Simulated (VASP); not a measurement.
B17N15 (a cell with a defect): single point with PBE

The system is B17N15 (a cell with a defect).

```
CELL_PARAMETERS angstrom
-3.62411 3.62411 -3.62411
3.62411 3.62411 3.62411
3.62411 -3.62411 -3.62411
ATOMIC_POSITIONS crystal
B 0.99974 0.00050 0.00178
B 0.99905 0.24995 0.75164
B 0.99905 0.50015 0.50144
B 0.99974 0.75030 0.25198
B 0.24918 0.99975 0.75088
B 0.24629 0.24995 0.50143
B 0.24919 0.49940 0.25124
B 0.24994 0.75030 0.00178
B 0.49939 0.99686 0.50144
B 0.49939 0.24995 0.24833
B 0.49939 0.50015 0.00109
B 0.49939 0.74961 0.75164
B 0.74884 0.99975 0.25123
B 0.74959 0.24995 0.00109
B 0.75248 0.50305 0.75453
B 0.74959 0.74960 0.50143
B 0.49938 0.24995 0.50143
N 0.99171 0.99626 0.24774
N 0.99940 0.24995 0.00144
N 0.00706 0.50393 0.75542
N 0.99939 0.74995 0.50143
N 0.24569 0.99626 0.99375
N 0.24540 0.24995 0.75512
N 0.24541 0.50364 0.50144
N 0.24570 0.74227 0.24774
N 0.49939 0.99597 0.75513
N 0.49939 0.50365 0.24745
N 0.49939 0.74995 0.00143
N 0.75308 0.99597 0.50144
N 0.75308 0.24995 0.24745
N 0.75337 0.50394 0.00911
N 0.75338 0.75764 0.75542
```

```yaml
Program: VASP 6.6.1
Task: single point
Functional: PBE
Potentials_or_basis: VASP PAW PBE potentials, release 64 (B, N)
Cutoff: 520 eV
k_mesh: 2 × 2 × 2, shifted
Occupations: fermi-dirac, width 0.01 eV
Spin: no spin polarisation
```

```yaml
Largest_force: 0.077 eV/Å
```

Forces in eV/Å, atoms in the order of the input:
```
B    0.038  0.038  0.021
B    0.039 -0.038 -0.020
B    0.038  0.021  0.038
B    0.038 -0.021 -0.038
B   -0.039 -0.019  0.039
B   -0.011  0.011 -0.011
B   -0.038 -0.038  0.020
B   -0.021  0.038 -0.038
B    0.011  0.011  0.011
B    0.011 -0.012 -0.011
B    0.020  0.039  0.039
B    0.020 -0.038 -0.039
B   -0.020 -0.038  0.038
B   -0.039  0.039 -0.020
B   -0.011 -0.011  0.011
B   -0.038  0.021 -0.038
B    0.000  0.000  0.000
N    0.008  0.053 -0.054
N    0.000  0.000  0.000
N    0.009 -0.054  0.054
N    0.001  0.000 -0.001
N    0.054  0.008 -0.054
N   -0.054  0.053  0.008
N   -0.054 -0.009 -0.053
N    0.054  0.053 -0.008
N   -0.008  0.053  0.054
N   -0.008 -0.054 -0.054
N    0.000  0.000  0.000
N    0.053 -0.009  0.054
N    0.054 -0.054  0.008
N   -0.054  0.008  0.054
N   -0.054 -0.054 -0.009
```

Levels at points of the mesh, in eV from the Fermi level:
```tsv
k point	band 62	band 63	band 64	band 65	band 66	band 67
(0.25, 0.25, 0.25)	-0.31	-0.31	-0.31	5.39	5.39	5.39
```

Wall time 3.2 min on 1 thread of Intel Xeon 8259CL, on a shared host, peak memory 0.34 GiB.

Caveat: the k points lie up to 0.61 Å⁻¹ apart; the cell carries a net charge on a neutralising background, which shifts energy and pressure; the cell is charged against a uniform background, so pressure and absolute levels hang on convention.
